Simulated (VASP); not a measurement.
Cd:

```xyz
2
Lattice="2.9789 0.0000 0.0000 -1.4894 2.5798 0.0000 0.0000 0.0000 5.6177" Properties=species:S:1:pos:R:3 pbc="T T T"
Cd    0.0000    1.7199    1.4044
Cd    1.4894    0.8599    4.2132
```

- Program: VASP 6.6.1
- Task: relaxation of cell and atoms
- Functional: LDA
- Potentials or basis: VASP PAW LDA potentials, release 64 (Cd)
- Cutoff: 500 eV
- k mesh: 9 × 9 × 4
- Occupations: fermi-dirac, width 0.1 eV
- Spin: no spin polarisation

At the start: pressure -3.4 GPa; volume 21.59 Å³/atom.

Question: How do energy, volume and symmetry change on relaxing?

Answer: Over 11 steps the energy falls by 25.2 meV/atom and the volume is 20.74 Å³/atom (-3.9 %); space group P6_3/mmc (No. 194, to 0.1 Å) before and after.

Step by step:
```tsv
step	energy change (eV)	largest force (eV/Å)	pressure (GPa)	volume (Å³)
1	0.0000	0.0000	-3.44	43.17
2	-0.0314	0.0000	0.72	40.34
3	-0.0318	0.0000	0.21	40.61
4	-0.0357	0.0000	0.37	40.63
5	-0.0467	0.0000	1.06	40.67
6	-0.0464	0.0000	1.54	40.67
7	-0.0472	0.0000	1.31	40.67
8	-0.0488	0.0000	0.96	40.94
9	-0.0497	0.0000	0.54	41.30
10	-0.0502	0.0000	0.30	41.38
11	-0.0504	0.0000	0.01	41.48
```

Final structure:
```
Cd
1.0
     2.87211    0.00000    0.00000
    -1.43606    2.48732    0.00000
     0.00000    0.00000    5.80700
Cd
2
Direct
  0.33333 0.66667 0.25000
  0.66667 0.33333 0.75000
```

Time and hardware: the LDA cell relaxation behind this (2 atoms in its input) took 82 s on one MPI rank of Intel Xeon (Emerald Rapids). Launch command: `mpirun -np 1 vasp_std > vasp.out`. The host was shared with other jobs.
